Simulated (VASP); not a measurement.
Write the native input for VASP 6.6.1 that does the following.

| Property | Result |
| --- | --- |
| Task | single point |
| Functional | PBEsol |
| Potentials or basis | VASP PAW PBE potentials, release 64 (Ac, S) |
| Cutoff | 520 eV |
| k mesh | 8 × 8 × 8 |
| Occupations | gaussian, width 0.05 eV |
| Spin | no spin polarisation |
| Dipole correction | no |
| Further INCAR settings | ALGO = Normal; EDIFF = 1e-06; NBANDS = 21 |

The structure of Ac2S lies in POSCAR:

```
Ac2S
1.0
    0.0000000000      3.5919188387      3.5919188387
    3.5919188387      0.0000000000      3.5919188387
    3.5919188387      3.5919188387      0.0000000000
Ac S
2 1
Direct
    0.2500000000      0.2500000000      0.2500000000
    0.7500000000      0.7500000000      0.7500000000
    0.0000000000      0.0000000000      0.0000000000
```

One way to write it, as run:

INCAR

```
  ALGO = Normal
  EDIFF = 1E-6
  ENCUT = 520
  GGA = PS
  ISIF = 2
  ISMEAR = 0
  LASPH = T
  LCHARG = F
  LREAL = F
  LWAVE = F
  NBANDS = 21
  NELM = 100
  PREC = Accurate
  SIGMA = 0.05
```

KPOINTS

```
k-points
0
Gamma
  8 8 8
```

Potentials or basis: VASP PAW PBE potentials, release 64 (Ac, S).

Run with:

```console
$ cat potpaw_PBE.64/Ac/POTCAR potpaw_PBE.64/S/POTCAR > POTCAR
$ mpirun -np 1 vasp_std > vasp.out
```

Results of the run:

```yaml
Pressure: 1.1 GPa
Band_gap_on_the_k_mesh: zero (bands 14 and 15 overlap by 1.81 eV)
```

Caveat: the PAW data sets were made with another functional, which shifts forces and pressure a little; spin-orbit coupling is left out, which moves the levels of the heavy elements.

It took 56 s on 1 thread of Intel(R) Xeon(R) 6975P-C (Granite Rapids), with other jobs on the host, peak memory 0.27 GiB.
